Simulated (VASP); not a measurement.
Wanted: the native input for a VASP 6.6.1 run.

```yaml
Task: relaxation of cell and atoms
Functional: PBE
Potentials_or_basis: VASP PAW PBE potentials, release 64 (Na_pv, Si, P)
Cutoff: 500 eV
k_mesh: 5 × 5 × 2
Occupations: gaussian, width 0.2 eV
Spin: no spin polarisation
Dipole_correction: no
Further_INCAR_settings: ALGO = Normal; EDIFF = 1e-07; IBRION = 2; EDIFFG = -0.08; NSW = 36; ISIF = 3
```

The structure of NaSi2P3 lies in POSCAR:

```
NaSi2P3
1.0
    4.2024555100      0.0000000000      0.0000000000
   -2.1012277500      3.6394332300      0.0000000000
    0.0000000000      0.0000000000      8.1577455800
Na Si P
1 2 3
Direct
    0.0000000000      0.0000000000      0.5000000000
    0.3333333300      0.6666666700      0.5000000000
    0.6666666700      0.3333333300      0.5000000000
    0.3333333300      0.6666666700      0.0000000000
    0.6666666700      0.3333333300      0.0000000000
    0.0000000000      0.0000000000      0.0000000000
```

The cell was generated, and may not be a known phase.

The input as run:

INCAR

```
PREC = Accurate
ENCUT = 500
EDIFF = 1E-7
ISMEAR = 0
SIGMA = 0.2
LREAL = False
LASPH = True
NELM = 120
ALGO = Normal
ISIF = 3
LWAVE = False
LCHARG = False
GGA = PE
IBRION = 2
NSW = 36
EDIFFG = -0.08
GGA_COMPAT = False
NELMIN = 4
```

KPOINTS

```
regular mesh
0
Gamma
  5 5 2
```

Potentials or basis: VASP PAW PBE potentials, release 64 (Na_pv, Si, P).

Run with:

```bash
$ cat potpaw_PBE.64/Na_pv/POTCAR potpaw_PBE.64/Si/POTCAR potpaw_PBE.64/P/POTCAR > POTCAR
$ mpirun -np 1 vasp_std > vasp.out
```

It gave:

- Relaxed volume: 16.38 Å³/atom
- Relaxed cell: a = 4.610 Å, b = 4.610 Å, c = 5.338 Å, α = 90.00°, β = 90.00°, γ = 120.00°
- Space group after relaxing (to 0.1 Å): P6/mmm (No. 191)
- Energy gained by relaxing: 565.5 meV/atom
- Ionic steps: 14
- Pressure after relaxing: 0.1 GPa
- Band gap on the k mesh: zero (bands 15 and 16 overlap by 1.91 eV)

Caveat: the k points lie up to 0.59 Å⁻¹ apart in the final cell, too coarse for converged energies and pressures of a metal; the volume moved by over 15 % at a fixed basis, so the end points are rough.

It took 5.2 min on 1 thread of Intel(R) Xeon(R) Processor (Emerald Rapids), on a shared host, peak memory 0.25 GiB.
